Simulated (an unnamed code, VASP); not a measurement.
**FeGe: VASP beside the unnamed code**

INCAR

```
PREC = Accurate
ENCUT = 520
EDIFF = 1E-6
ISMEAR = -1
SIGMA = 0.05
LREAL = F
LASPH = T
NELM = 150
ALGO = Normal
ISIF = 2
LWAVE = F
LCHARG = F
ISPIN = 2
MAGMOM = 0 0 0 0 0.75 0.75 0.75 0.75
LORBIT = 11
NUPDOWN = 3.0
LMAXMIX = 4
GGA = PS
NBANDS = 58
```

Contents of KPOINTS:

```
Automatic mesh
0
Gamma
  5 5 5
```

Contents of POSCAR:

```
FeGe
1.0
    4.6890000000      0.0000000000      0.0000000000
    0.0000000000      4.6890000000      0.0000000000
    0.0000000000      0.0000000000      4.6890000000
Ge Fe
4 4
Direct
    0.1580000000      0.3420000000      0.6580000000
    0.3420000000      0.6580000000      0.1580000000
    0.6580000000      0.1580000000      0.3420000000
    0.8420000000      0.8420000000      0.8420000000
    0.8650000000      0.6350000000      0.3650000000
    0.6350000000      0.3650000000      0.8650000000
    0.3650000000      0.8650000000      0.6350000000
    0.1350000000      0.1350000000      0.1350000000
```

Contents of input.yaml:

```yaml
crystal:
  lattice:
    - [4.689, 0.0, 0.0]
    - [0.0, 4.689, 0.0]
    - [0.0, 0.0, 4.689]
  atoms:
    - { symbol: Ge, position: [0.158, 0.342, 0.658] }
    - { symbol: Ge, position: [0.342, 0.658, 0.158] }
    - { symbol: Ge, position: [0.658, 0.158, 0.342] }
    - { symbol: Ge, position: [0.842, 0.842, 0.842] }
    - { symbol: Fe, position: [0.865, 0.635, 0.365], spin: 0.75 }
    - { symbol: Fe, position: [0.635, 0.365, 0.865], spin: 0.75 }
    - { symbol: Fe, position: [0.365, 0.865, 0.635], spin: 0.75 }
    - { symbol: Fe, position: [0.135, 0.135, 0.135], spin: 0.75 }
hamiltonian:
  xc: pbesol
  pseudopotentials: { kind: paw }
magnetization:
  spin_polarized: true
  initial_magnetization: 3.0
  spin_locking: { lock_magnetization: hard }
kpoints:
  mp_grid: { grid: [5, 5, 5] }
scf:
  occupations: { method: fermi_dirac, width: 0.05 }
  lower_state_search: "off"
output:
  forces: true
  stress: true
  eigenvalues: true
```

Alike in both runs: task single point; functional PBEsol; k mesh 5 × 5 × 5; occupations fermi-dirac, width 0.05 eV; collinear spin; fixed moment 3 μB.

|  | VASP | unnamed code |
| --- | --- | --- |
| version | VASP 6.6.1 | unnamed code |
| potentials or method | VASP PAW PBE potentials, release 64 (Ge_d, Fe) | unnamed-code PAW |
| plane-wave cutoff (eV) | 520 | 420 |
| valence electrons in the cell | 88 | 120 |

VASP gave:

```
pressure (GPa)                                                : -11.1
rms of the force components (eV/Å)                            : 0.100
net moment per atom (μB)                                      : 0.38
size of the moment on the site where the two differ most (μB) : 0.06
```

Task: Which values does the unnamed code return?

Result: Pressure (GPa): -11.4; rms of the force components (eV/Å): 0.105; net moment per atom (μB): 0.37; size of the moment on the site where the two differ most (μB): 0.04.

VASP's potentials were made for PBE, not for PBEsol. Site moments also hang on the region over which each program counts them. Atom by atom the forces differ by 0.007 eV/Å (rms over components). VASP's potentials hold 88 valence electrons a cell and the unnamed code's 120, so a difference there can come from the potentials and not from the codes.

Time and hardware:

- unnamed code: 6.3 s of wall time on 4 threads of an Arm Neoverse V2, started by `dft run input.yaml --threads 4 --pin off --max-ram 11264MiB --backend cpu --events-out ev --progress --plain --runs-dir out`.

Each time is that of a single run on a shared host, so it is rough. A time includes anything else that the run computed. The unnamed code was a development build. These times show the scale of the cost.
